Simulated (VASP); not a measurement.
Write the native input for VASP 6.6.1 that does the following.

```yaml
Task: relaxation of cell and atoms
Functional: PBE
Potentials_or_basis: VASP PAW PBE potentials, release 64 (Be, H, O)
Cutoff: 600 eV
k_mesh: 5 × 5 × 5
Occupations: gaussian, width 0.2 eV
Spin: no spin polarisation
Dipole_correction: no
Further_INCAR_settings: ALGO = Normal; EDIFF = 1e-07; IBRION = 2; EDIFFG = -0.08; NSW = 36; ISIF = 3
```

The structure of Be2H3O lies in POSCAR:

```
Be2H3O
1.0
    0.0000000000      3.4876039700      3.4088475100
    1.9807362100      0.0000000000      3.4088475100
    1.9807362100      3.4876039700      0.0000000000
Be H O
2 3 1
Direct
    0.2496935700      0.2496935700      0.2503064300
    0.7496935700      0.7496935700      0.7503064300
    0.8412353500      0.8412353500      0.1587646500
    0.6606594500      0.3382343700      0.6617656300
    0.3382343700      0.6606594500      0.3393405500
    0.1604938500      0.1604938500      0.8395061500
```

The cell was generated, and may not be a known phase.

These files were run (other wordings do the same):

INCAR

```
ALGO     = Normal         # electronic algorithm
EDIFF    = 1E-7           # SCF threshold, eV
EDIFFG   = -0.08          # ionic threshold
ENCUT    = 600            # plane-wave cutoff, eV
GGA      = PE             # functional
GGA_COMPAT= F            
IBRION   = 2              # ionic algorithm
ISIF     = 3              # what is computed and relaxed
ISMEAR   = 0              # smearing method
LASPH    = T              # aspherical terms in the spheres
LCHARG   = F              # write CHGCAR
LREAL    = F              # projectors in reciprocal space
LWAVE    = F              # write WAVECAR
NELM     = 120            # most SCF steps
NELMIN   = 4            
NSW      = 36             # ionic steps
PREC     = Accurate       # precision mode
SIGMA    = 0.2            # smearing width, eV
```

KPOINTS

```
k-points
0
Gamma
  5 5 5
```

Potentials or basis: VASP PAW PBE potentials, release 64 (Be, H, O).

Run with:

```console
$ cat potpaw_PBE.64/Be/POTCAR potpaw_PBE.64/H/POTCAR potpaw_PBE.64/O/POTCAR > POTCAR
$ mpirun -np 1 vasp_std > vasp.out
```

It gave:

```yaml
Relaxed_volume: 7.22 Å³/atom
Relaxed_cell: a = 4.893 Å, b = 4.806 Å, c = 3.182 Å, α = 72.35°, β = 69.36°, γ = 38.29°
Space_group_after_relaxing_to_0.1_Å: Fmm2 (No. 42)
Pressure_after_relaxing: 0.5 GPa
Largest_force_after_relaxing: 0.024 eV/Å
Band_gap_on_the_k_mesh: zero (an odd number of electrons rules out a gap without spin polarisation)
```

Caveat: the k points lie up to 0.42 Å⁻¹ apart in the final cell, too coarse for converged energies and pressures of a metal; a cell axis changed by over 15 % at a fixed basis, so the end point is rough; an odd number of electrons without spin polarisation forces a metal; a magnetic or distorted state may lie lower.

It took 6.3 min on 1 thread of Intel(R) Xeon(R) Processor (Emerald Rapids), with other jobs on the host, peak memory 0.21 GiB.
